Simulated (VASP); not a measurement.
A run of VASP 6.6.1:

POSCAR

```
TlCl
1.0
    3.8340000000      0.0000000000      0.0000000000
    0.0000000000      3.8340000000      0.0000000000
    0.0000000000      0.0000000000      3.8340000000
Tl Cl
1 1
Direct
    0.0000000000      0.0000000000      0.0000000000
    0.5000000000      0.5000000000      0.5000000000
```

INCAR.step1

```
PREC = Accurate
ENCUT = 550
ISMEAR = -1
SIGMA = 0.05
LREAL = F
LASPH = T
NELM = 120
NBANDS = 17
GGA = PE
ALGO = Normal
EDIFF = 1E-5
LWAVE = T
LCHARG = F
GGA_COMPAT = F
```

The input INCAR.step2:

```
PREC = Accurate
ENCUT = 550
EDIFF = 1E-6
ISMEAR = -1
SIGMA = 0.05
LREAL = F
LASPH = T
NELM = 120
ALGO = Normal
ISIF = 2
LWAVE = F
LCHARG = T
METAGGA = R2SCAN
LMIXTAU = T
LELF = T
LVHAR = T
NBANDS = 17
ISTART = 1
GGA_COMPAT = F
```

KPOINTS

```
regular mesh
0
Gamma
  7 7 7
```

Potentials or basis: VASP PAW PBE potentials, release 64 (Tl_d, Cl).

The run is started by

```sh
$ cat potpaw_PBE.64/Tl_d/POTCAR potpaw_PBE.64/Cl/POTCAR > POTCAR
$ cp INCAR.step1 INCAR
$ mpirun -np 1 vasp_std > vasp.out
$ cp INCAR.step2 INCAR
$ mpirun -np 1 vasp_std > vasp.out
```

Hardware: 1 thread of Intel(R) Xeon(R) Platinum 8488C (Sapphire Rapids), with other jobs on the host.

Problem. Estimate the wall time of this run.

Solution. It took 54 s on 1 thread of Intel(R) Xeon(R) Platinum 8488C (Sapphire Rapids) (shared host), peak memory 0.17 GiB. Counts: k points 20.
